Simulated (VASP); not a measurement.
**Mn3Si: single point with PBEsol+D3(BJ)**

The system is Mn3Si.

```
CELL_PARAMETERS angstrom
0.00000 2.89865 2.89865
2.89865 0.00000 2.89865
2.89865 2.89865 0.00000
ATOMIC_POSITIONS crystal
Mn 0.50000 0.50000 0.50000
Mn 0.25000 0.25000 0.25000
Mn 0.75000 0.75000 0.75000
Si 0.00000 0.00000 0.00000
```

```
Program                : VASP 6.6.1
Task                   : single point
Functional             : PBEsol
Dispersion             : D3(BJ)
Potentials or basis    : VASP PAW PBE potentials, release 64 (Mn_pv, Si)
Cutoff                 : 540 eV
k mesh                 : 8 × 8 × 8
Occupations            : methfessel-paxton, width 0.1 eV
Spin                   : collinear spin, ferromagnetic start
Starting moments       : [2.8, 2.8, 2.8, 0.0] μB
Dipole correction      : no
Second try             : not_converged
Further INCAR settings : ALGO = All; EDIFF = 1e-06; NBANDS = 34
```

```yaml
Pressure: -25.8 GPa
Band_gap_on_the_k_mesh: zero (filled and empty bands overlap)
Net_moment: 1.00 μB per cell
Site_moments: Mn +2.79, -0.94 (each value once); Si +0.05 μB
Valence_electrons_inside_the_program's_atomic_spheres: Mn 11.74, 11.84 (each value once); Si 1.58
Dispersion_energy_per_atom: -0.346 eV
```

Levels at points of the mesh, in eV from the Fermi level:
Spin up:
```
           k point  band 18  band 19  band 20  band 21  band 22  band 23  band 24  band 25  band 26  band 27
(0.00, 0.00, 0.00)    -2.62    -0.18    -0.18     0.76     0.76     0.76     1.21     1.21     3.01     4.52
(0.50, 0.00, 0.00)    -1.47    -0.49    -0.41    -0.41    -0.34    -0.34     0.50     0.50     0.72     4.22
(0.50, 0.50, 0.00)    -2.25    -1.52    -1.12    -0.14    -0.14     0.08     0.79     0.79     0.80     1.16
```
Spin down:
```
           k point  band 19  band 20  band 21  band 22  band 23  band 24
(0.00, 0.00, 0.00)    -0.01    -0.01    -0.01     0.60     0.60     1.78
(0.50, 0.00, 0.00)    -1.21    -1.20    -1.20     0.86     0.86     1.44
(0.50, 0.50, 0.00)    -0.87    -0.87    -0.28     0.55     0.61     0.84
```

It took 86 s on 4 MPI ranks on Intel(R) Xeon(R) Platinum 8375C CPU @ 2.90GHz (Ice Lake) (shared host), peak memory 0.33 GiB a rank.

Caveat: three body term missing; the cell stands under tension; the PAW data sets were made with another functional, which shifts forces and pressure a little.
